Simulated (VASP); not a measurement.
# CoNiO2 (P4/mmm) in VASP: further runs, part 2 of 3

VASP 6.6.1. The steps go on from the part before.

### Step 3. Single point, LDA, collinear spin, ferromagnetic start (9.97 Å³/atom)

This run uses another cell than the first one, of 9.97 Å³/atom.

INCAR reads:

```
PREC = Accurate
ENCUT = 520
EDIFF = 1E-7
ISMEAR = -1
SIGMA = 0.05
LREAL = False
LASPH = True
NELM = 150
ALGO = Normal
ISIF = 2
LWAVE = False
LCHARG = False
ISPIN = 2
MAGMOM = 1 2 0 0
LORBIT = 11
LMAXMIX = 4
NBANDS = 28
```

KPOINTS reads:

```
Automatic mesh
0
Gamma
  9 9 6
```

POSCAR reads:

```
CoNiO2
1.0
    3.0539998252      0.0000000000      0.0000000000
    0.0000000000      3.0539998252      0.0000000000
    0.0000000000      0.0000000000      4.2778477534
Ni Co O
1 1 2
Direct
    0.0000000000      0.0000000000      0.0000000000
    0.5000000000      0.5000000000      0.5000000000
    0.0000000000      0.0000000000      0.5000000000
    0.5000000000      0.5000000000      0.0000000000
```

Potentials or basis: VASP PAW LDA potentials, release 64 (Ni, Co, O).

Started as:

```bash
> cat potpaw_LDA.64/Ni/POTCAR potpaw_LDA.64/Co/POTCAR potpaw_LDA.64/O/POTCAR > POTCAR
> mpirun -np 1 vasp_std > vasp.out
```

Wall time 63 s (1 thread of Intel Xeon 6975P-C (Granite Rapids), shared host); peak memory 0.22 GiB.

Results (log left out):

| Quantity | Value |
| --- | --- |
| Free energy | -27.5503 eV |
| Pressure | -27.3 GPa |
| Net moment | 3.60 μB per cell |
| Site moments | Ni +0.65; Co +2.45; O +0.24, +0.17 μB |
| Valence electrons inside the program's atomic spheres | Ni 8.95; Co 7.76; O 4.89, 4.87 |

Levels at points of the mesh, in eV from the Fermi level:
Spin up:
```
           k point  band 15  band 16  band 17  band 18  band 19  band 20  band 21  band 22
(0.00, 0.00, 0.00)    -1.65    -1.38    -1.21    -1.21     1.00     5.61     9.71    11.63
(0.00, 0.00, 0.50)    -1.52    -0.97    -0.97    -0.83     4.74     4.75    12.40    12.41
```
Spin down:
```
           k point  band 12  band 13  band 14  band 15  band 16  band 17
(0.00, 0.00, 0.00)    -1.14    -0.92    -0.86    -0.10    -0.05    -0.05
(0.00, 0.00, 0.50)    -0.46    -0.46    -0.15    -0.11     0.07     0.07
```

Caveat: the cell stands under tension; semilocal functionals often make such compounds metallic where correlation or magnetic order opens a gap, which also shifts bond lengths. With open d or f shells a metallic result of LDA can be an artefact of self-interaction; +U or a hybrid may open a gap.

### Step 4. Single point, PBEsol

This run uses another cell than the first one, of 9.59 Å³/atom.

INCAR reads:

```
SYSTEM = CoNiO2
ALGO = Normal
EDIFF = 1E-6
ENCUT = 520
GGA = PS
ISIF = 2
ISMEAR = -1
LASPH = .True.
LCHARG = .False.
LREAL = .False.
LWAVE = .False.
NBANDS = 24
NELM = 100
PREC = Accurate
SIGMA = 0.05
```

KPOINTS reads:

```
k-points
0
Gamma
  9 9 6
  0 0 0
```

POSCAR reads:

```
CoNiO2
1.0
    3.0143330000      0.0000000000      0.0000000000
    0.0000000000      3.0143330000      0.0000000000
    0.0000000000      0.0000000000      4.2222850000
Ni Co O
1 1 2
Direct
    0.0000000000      0.0000000000      0.0000000000
    0.5000000000      0.5000000000      0.5000000000
    0.0000000000      0.0000000000      0.5000000000
    0.5000000000      0.5000000000      0.0000000000
```

Potentials or basis: VASP PAW PBE potentials, release 64 (Ni, Co, O).

Started as:

```bash
> cat potpaw_PBE.64/Ni/POTCAR potpaw_PBE.64/Co/POTCAR potpaw_PBE.64/O/POTCAR > POTCAR
> mpirun -np 1 vasp_std > vasp.out
```

Wall time 22 s (1 thread of Intel Xeon 6975P-C (Granite Rapids), shared host); peak memory 0.19 GiB.

Results (log left out):

| Item | Value |
| --- | --- |
| Free energy | -25.7660 eV |
| Pressure | -23.8 GPa |
| Band gap on the k mesh | zero (an odd number of electrons rules out a gap without spin polarisation) |

Stress tensor (GPa, compression positive):
```
-24.01   0.00   0.00
  0.00 -24.01   0.00
  0.00   0.00 -23.38
```

Levels at points of the mesh, in eV from the Fermi level:
| k point | band 13 | band 14 | band 15 | band 16 | band 17 | band 18 | band 19 | band 20 |
| --- | --- | --- | --- | --- | --- | --- | --- | --- |
| (0.00, 0.00, 0.00) | -1.33 | -1.29 | -0.75 | -0.33 | -0.33 | -0.33 | 1.32 | 6.30 |
| (0.00, 0.00, 0.50) | -0.73 | -0.73 | -0.40 | -0.24 | -0.24 | 0.07 | 5.06 | 5.37 |

Caveat: the cell stands under tension; the PAW data sets were made with another functional, which shifts forces and pressure a little; an odd number of electrons without spin polarisation forces a metal; a magnetic or distorted state may lie lower; the run has no spin polarisation; semilocal functionals often make such compounds metallic where correlation or magnetic order opens a gap, which also shifts bond lengths. With open d or f shells a metallic result of PBEsol can be an artefact of self-interaction; +U or a hybrid may open a gap.

### Step 5. Single point, PBEsol, collinear spin, ferromagnetic start

This run uses another cell than the first one, of 9.59 Å³/atom.

INCAR reads:

```
SYSTEM = CoNiO2
  PREC = Accurate
  ENCUT = 520
  EDIFF = 1E-7
  ISMEAR = -1
  SIGMA = 0.05
  LREAL = .FALSE.
  LASPH = .TRUE.
  NELM = 150
  ALGO = Normal
  ISIF = 2
  LWAVE = .FALSE.
  LCHARG = .TRUE.
  ISPIN = 2
  MAGMOM = 1 2 0 0
  LORBIT = 11
  LMAXMIX = 4
  GGA = PS
  LELF = .TRUE.
  LVHAR = .TRUE.
  NBANDS = 28
```

KPOINTS reads:

```
Automatic mesh
0
G
  9 9 6
  0 0 0
```

POSCAR is that of step 4.

Potentials or basis: VASP PAW PBE potentials, release 64 (Ni, Co, O).

Started as:

```bash
> cat potpaw_PBE.64/Ni/POTCAR potpaw_PBE.64/Co/POTCAR potpaw_PBE.64/O/POTCAR > POTCAR
> mpirun -np 1 vasp_std > vasp.out
```

OUTCAR:

```text
SYSTEM = CoNiO2
   PREC = Accurate
   ENCUT = 520
   EDIFF = 1E-7
   ISMEAR = -1
   LREAL = .FALSE.
   LASPH = .TRUE.
   NELM = 150
   ISIF = 2
   ISPIN = 2
   LORBIT = 11
   GGA = PS

 ion  position               nearest neighbor table
   1  0.000  0.000  0.000-   3 2.11   3 2.11   4 2.13   4 2.13   4 2.13   4 2.13   2 3.00   2 3.00
                             2 3.00   2 3.00   2 3.00   2 3.00   2 3.00   2 3.00
   2  0.500  0.500  0.500-   4 2.11   4 2.11   3 2.13   3 2.13   3 2.13   3 2.13   1 3.00   1 3.00
                             1 3.00   1 3.00   1 3.00   1 3.00   1 3.00   1 3.00
   3  0.000  0.000  0.500-   1 2.11   1 2.11   2 2.13   2 2.13   2 2.13   2 2.13
   4  0.500  0.500  0.000-   2 2.11   2 2.11   1 2.13   1 2.13   1 2.13   1 2.13

  LATTYP: Found a simple tetragonal cell.
 ALAT       =     3.0143330000
 C/A-ratio  =     1.4007360832

  Lattice vectors:

 A1 = (   3.0143330000,   0.0000000000,   0.0000000000)
 A2 = (   0.0000000000,   3.0143330000,   0.0000000000)
 A3 = (   0.0000000000,   0.0000000000,   4.2222850000)

Analysis of symmetry for initial positions (statically):
=====================================================================
 Subroutine PRICEL returns:
 Original cell was already a primitive cell.

 Routine SETGRP: Setting up the symmetry group for a
 simple tetragonal supercell.

 Subroutine GETGRP returns: Found 16 space group operations
 (whereof 16 operations were pure point group operations)
 out of a pool of 16 trial point group operations.

The static configuration has the point symmetry D_4h.

Analysis of symmetry for dynamics (positions and initial velocities):
=====================================================================
 Subroutine PRICEL returns:
 Original cell was already a primitive cell.

 Routine SETGRP: Setting up the symmetry group for a
 simple tetragonal supercell.

 Subroutine GETGRP returns: Found 16 space group operations
 (whereof 16 operations were pure point group operations)
 out of a pool of 16 trial point group operations.

[... 169 lines left out ...]
 cond. band min:       7.4191032849   @ k =   0.2222   0.2222   0.3333
 fundamental gap:      0.0064252171
 Fermi energy:         7.4154338471

 spin component 1

 k-point     1 :       0.0000    0.0000    0.0000
  band No.  band energies     occupation
      1     -12.6556      1.00000
      2     -11.3283      1.00000
      3       0.6724      1.00000
      4       3.1178      1.00000
      5       3.1178      1.00000
      6       3.6277      1.00000
[... 709 lines left out ...]
     26      21.9784      0.00000
     27      26.9736      0.00000

 [... further k-points ...]

 spin component 2

 k-point     1 :       0.0000    0.0000    0.0000
  band No.  band energies     occupation
      1     -12.1852      1.00000
      2     -10.7862      1.00000
      3       1.0501      1.00000
      4       3.6131      1.00000
      5       3.6131      1.00000
      6       4.8916      1.00000
[... 709 lines left out ...]
     26      22.5040      0.00000
     27      27.3525      0.00000

 [... further k-points ...]

 [bands above 27 left out]

------------------------ aborting loop because EDIFF is reached ----------------------------------------

  FORCE on cell =-STRESS in cart. coord.  units (eV):
  Direction    XX          YY          ZZ          XY          YZ          ZX
  --------------------------------------------------------------------------------------
  -------------------------------------------------------------------------------------
  Total       -3.0852925     -3.0852925     -2.7169349      0.0000000      0.0000000      0.0000000
  in kB     -128.8477744   -128.8477744   -113.4644491      0.0000000      0.0000000      0.0000000
  external PRESSURE =    -123.7199993 kB  Pullay stress =       0.0000000 kB

 VOLUME and BASIS-vectors are now :
 -----------------------------------------------------------------------------
  energy-cutoff  :      520.00
  volume of cell :       38.36
      direct lattice vectors                 reciprocal lattice vectors
     3.014333000  0.000000000  0.000000000     0.331748350  0.000000000  0.000000000
     0.000000000  3.014333000  0.000000000     0.000000000  0.331748350  0.000000000
     0.000000000  0.000000000  4.222285000     0.000000000  0.000000000  0.236838584

 POSITION                                       TOTAL-FORCE (eV/Angst)
 -----------------------------------------------------------------------------------
      0.00000      0.00000      0.00000         0.000000      0.000000      0.000000
      1.50717      1.50717      2.11114         0.000000      0.000000      0.000000
      0.00000      0.00000      2.11114         0.000000      0.000000      0.000000
      1.50717      1.50717      0.00000         0.000000      0.000000      0.000000
 -----------------------------------------------------------------------------------
    total drift:                                0.000000     -0.000000     -0.000000

  FREE ENERGIE OF THE ION-ELECTRON SYSTEM (eV)
  ---------------------------------------------------
  free  energy   TOTEN  =       -26.2385595602 eV

  energy  without entropy=      -26.1763416642  energy(sigma->0) =      -26.20745061

 total charge

# of ion       s       p       d       tot
------------------------------------------
    1        0.315   0.370   8.269   8.953
    2        0.301   0.364   7.133   7.798
    3        1.553   3.384   0.000   4.937
    4        1.554   3.370   0.000   4.924
--------------------------------------------------
tot          3.722   7.488  15.402  26.612

 magnetization (x)

# of ion       s       p       d       tot
------------------------------------------
    1        0.013   0.013   1.300   1.325
    2        0.018   0.018   2.462   2.498
    3        0.027   0.259   0.000   0.286
    4        0.026   0.241   0.000   0.266
--------------------------------------------------
tot          0.084   0.530   3.762   4.376
```

stdout:

```text
POSCAR found type information on POSCAR NiCoO
 POSCAR found :  3 types and       4 ions
 scaLAPACK will be used
 -----------------------------------------------------------------------------
|                                                                             |
|                                                                             |
|     You enforced a specific xc type in the INCAR file but a different       |
|     I HOPE YOU KNOW WHAT YOU ARE DOING!                                     |
|                                                                             |
 -----------------------------------------------------------------------------

 LDA part: xc-table for (Slater+PW92), standard interpolation
 POSCAR, INCAR and KPOINTS ok, starting setup
 FFT: planning ... GRIDC
 FFT: planning ... GRID_SOFT
 FFT: planning ... GRID
 WAVECAR not read
 entering main loop
```

Run time: 2.4 min. Hardware: 1 thread of Intel Xeon 6975P-C (Granite Rapids), shared host; peak memory 0.24 GiB.

What came out:

```
Free energy                                           : -26.2386 eV
Pressure                                              : -12.4 GPa
Net moment                                            : 4.47 μB per cell
Site moments                                          : Ni +1.32; Co +2.50; O +0.29, +0.27 μB
Valence electrons inside the program's atomic spheres : Ni 8.95; Co 7.80; O 4.94, 4.92
```

Caveat: the cell stands under tension; the PAW data sets were made with another functional, which shifts forces and pressure a little; semilocal functionals often make such compounds metallic where correlation or magnetic order opens a gap, which also shifts bond lengths. With open d or f shells a metallic result of PBEsol can be an artefact of self-interaction; +U or a hybrid may open a gap.

(Part 2 of 3 ends here.)
